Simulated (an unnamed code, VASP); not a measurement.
**One calculation of SnO, two programs**

```
Sn O
1.0
     3.64088    0.00000    0.00000
     0.00000    3.64088    0.00000
     0.00000    0.00000    4.90556
Sn O
2 2
Direct
  0.00000 0.50000 0.24417
  0.50000 0.00000 0.75583
  0.50000 0.50000 0.00000
  0.00000 0.00000 0.00000
```

Change from the starting cell: epitaxial_xy strain -4.0%.

Alike in both runs: task single point; functional PBE; k mesh 6 × 6 × 6; occupations fermi-dirac, width 0.02 eV; no spin polarisation.

|  | VASP | unnamed code |
| --- | --- | --- |
| version | VASP 6.6.1 | unnamed code |
| potentials or method | VASP PAW PBE potentials, release 64 (Sn_d, O_h) | plane waves, PAW |
| plane-wave cutoff (eV) | 1340 | 420 |
| valence electrons in the cell | 40 | 40 |

|  | VASP | unnamed code | unnamed code less VASP |
| --- | --- | --- | --- |
| pressure (GPa) | 11.8 | 11.5 | -0.24 |
| traceless stress, the component that is largest in VASP (GPa) | -5.99 | -6.06 | -0.065 |
| rms of the force components (eV/Å) | 0.282 | 0.245 | -0.0370 |

Atom by atom the forces differ by 0.037 eV/Å (rms over components). The functional is the same, so the differences come from potentials, cutoffs and numerics.

Run times:

|  | VASP | unnamed code |
| --- | --- | --- |
| wall time | not given | 2 s |
| run on | 1 core | 2 threads |
| processor | Intel Xeon Platinum 8488C (Sapphire Rapids) | AMD EPYC 7R13 (Zen 3) |
| launch command | `mpirun -np 1 vasp_std > vasp.out` | `dft run input.yaml --threads 2 --pin off --max-ram 29491MiB --backend cpu --events-out ev --progress --plain --runs-dir out` |

Each run was timed once on a shared host, so it is rough. A run may also have computed things that aren't shown. The unnamed code was a development build.
